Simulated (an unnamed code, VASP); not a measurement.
## Tl in VASP and in the unnamed code

```xyz
8
Lattice="0.0000 0.0000 5.4943 -7.2676 0.0000 0.0000 3.6338 -6.2939 0.0000" Properties=species:S:1:pos:R:3 pbc="T T T"
Tl   -1.8169   -1.0490    1.3736
Tl    0.0000   -4.1960    1.3736
Tl   -5.4507   -1.0490    1.3736
Tl   -3.6338   -4.1960    1.3736
Tl    0.0000   -2.0980    4.1207
Tl    1.8169   -5.2449    4.1207
Tl   -3.6338   -2.0980    4.1207
Tl   -1.8169   -5.2449    4.1207
```

Alike in both runs: functional PBE; k mesh 8 × 6 × 6; occupations gaussian, width 0.1 eV; no spin polarisation.

The unnamed code relaxed the structure, and its values are those at the end. VASP's run is a single point on that final structure, the one shown.

|  | VASP | unnamed code |
| --- | --- | --- |
| version | VASP 6.6.1 | unnamed code |
| potentials or method | VASP PAW PBE potentials, release 64 (Tl_d) | scalar-relativistic, plane waves, PAW |
| plane-wave cutoff (eV) | 520 | 420 |
| valence electrons in the cell | 104 | 104 |

```tsv
	VASP	unnamed code	unnamed code less VASP
gap on the k mesh at the Fermi level (eV)	none	none	-
pressure (GPa)	0.0	0.0	+0.06
```

A gap of «none» marks a metal or a gap that the smearing closes. With one functional, cell and mesh, what is left measures potentials, basis and numerics.

Spin-orbit coupling is off throughout.

How long it took:

- unnamed code: 38 s of wall time on 1 thread of an Intel Xeon 6975P-C (Granite Rapids), started by `dft run input.yaml --threads 1 --pin off --max-ram 2560MiB --backend cpu --events-out ev --progress --plain --runs-dir out`.

Each run was timed once on a shared host, so it is rough. The unnamed code's time covers its whole relaxation, of 2 steps. The unnamed code was a development build. These times show the scale of the cost.
